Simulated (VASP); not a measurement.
Write the native input for VASP 6.6.1 that does the following.

* Task: relaxation of the atoms
* Functional: LDA
* Potentials or basis: VASP PAW LDA potentials, release 64 (Cl)
* Cutoff: 450 eV
* k mesh: 1 × 1 × 1
* Occupations: gaussian, width 0.01 eV
* Spin: no spin polarisation
* Dipole correction: no
* Further INCAR settings: ALGO = Normal; EDIFF = 1e-07; NELMDL = -8; IBRION = 2; EDIFFG = -0.01; NSW = 80

The structure of Cl2 lies in POSCAR:

```
Cl
1.0
   12.0000000000      0.0000000000      0.0000000000
    0.0000000000     12.5000000000      0.0000000000
    0.0000000000      0.0000000000     13.0000000000
Cl
2
Direct
    0.4500000000      0.4700000000      0.4230769231
    0.4500000000      0.4700000000      0.5769230769
```

One way to write it, as run:

INCAR

```
SYSTEM = Cl
PREC = Accurate ; ENCUT = 450
EDIFF = 1E-7 ; ISMEAR = 0
SIGMA = 0.01 ; LREAL = .False.
LASPH = .True. ; NELM = 120
ALGO = Normal ; ISIF = 2
LWAVE = .False. ; LCHARG = .False.
IBRION = 2 ; NSW = 80
EDIFFG = -0.01 ; GGA_COMPAT = .False.
NELMIN = 4 ; NELMDL = -8
```

KPOINTS

```
regular mesh
0
Gamma
  1 1 1
  0 0 0
```

Potentials or basis: VASP PAW LDA potentials, release 64 (Cl).

Launch:

```sh
$ cat potpaw_LDA.64/Cl/POTCAR > POTCAR
$ mpirun -np 1 vasp_gam > vasp.out
```

Results of the run:

```yaml
Energy_gained_by_relaxing: 4.1 meV/atom
Ionic_steps: 3
Gap_between_the_frontier_levels: 3.08 eV
```

It took 2.8 min on 1 thread of Intel(R) Xeon(R) Processor (Emerald Rapids) (shared host), peak memory 0.69 GiB.
